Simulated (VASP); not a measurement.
A run of VASP 6.6.1 is set up as follows.

Contents of INCAR:

```
ALGO = Normal
EDIFF = 1E-6
ENCUT = 520
GGA = PE
ISIF = 2
ISMEAR = -1
LASPH = True
LCHARG = False
LREAL = Auto
LWAVE = False
NBANDS = 66
NELM = 60
PREC = Accurate
SIGMA = 0.146
```

File KPOINTS:

```
k-points
0
Gamma
  2 2 2
```

The input POSCAR:

```
ZnSb2C
1.0
    7.6547581630      0.0000000000      0.0000000000
    0.0000000000      7.6547581630      0.0000000000
    0.0000000000      0.0000000000      5.9708967051
Zn Sb C
4 8 4
Direct
    0.0227471589      0.0209874690     -0.0059352894
   -0.0037464280      0.4971445105     -0.0100467322
    0.5110536371     -0.0038890843      0.0140836468
    0.5021790262      0.4996287170      0.0057890802
   -0.0112027053      0.2640345987      0.3070245711
    0.2537877695     -0.0047979308      0.7399558589
    0.0159506019      0.7323753253      0.2798427242
    0.2527075263      0.4942612058      0.7051646022
    0.4972026443      0.2532532000      0.2704454757
    0.7598834445     -0.0064975273      0.6980296605
    0.4875581854      0.7452158355      0.2960578766
    0.7408376436      0.5075832466      0.7175240523
    0.2515364900      0.2486320220      0.4988592413
    0.2540287960      0.7216700884      0.4603603338
    0.7333733974      0.2619279352      0.4851487378
    0.7343230028      0.7795280887      0.4646196605
```

Potentials or basis: VASP PAW PBE potentials, release 64 (Zn, Sb, C).

Command:

```bash
$ cat potpaw_PBE.64/Zn/POTCAR potpaw_PBE.64/Sb/POTCAR potpaw_PBE.64/C/POTCAR > POTCAR
$ mpirun -np 1 vasp_std > vasp.out
```

(1) What does it give for the largest force?

(2) Predict the band gap on the k mesh.

## Answers

(1) 3.055 eV/Å.

(2) zero (bands 52 and 53 overlap by 0.42 eV).

Caveat: the k points lie up to 0.53 Å⁻¹ apart; the atoms stand as in a frame of molecular dynamics; spin-orbit coupling is left out, which moves the levels of the heavy elements; forces of over 1 eV/Å act on the atoms, so gaps and moduli don't describe the material at rest.

Run time: the PBE single point behind this (16 atoms in its input) took 8.9 min of wall time on one MPI rank of Intel Xeon 8259CL. The host was shared, so the time is rough.
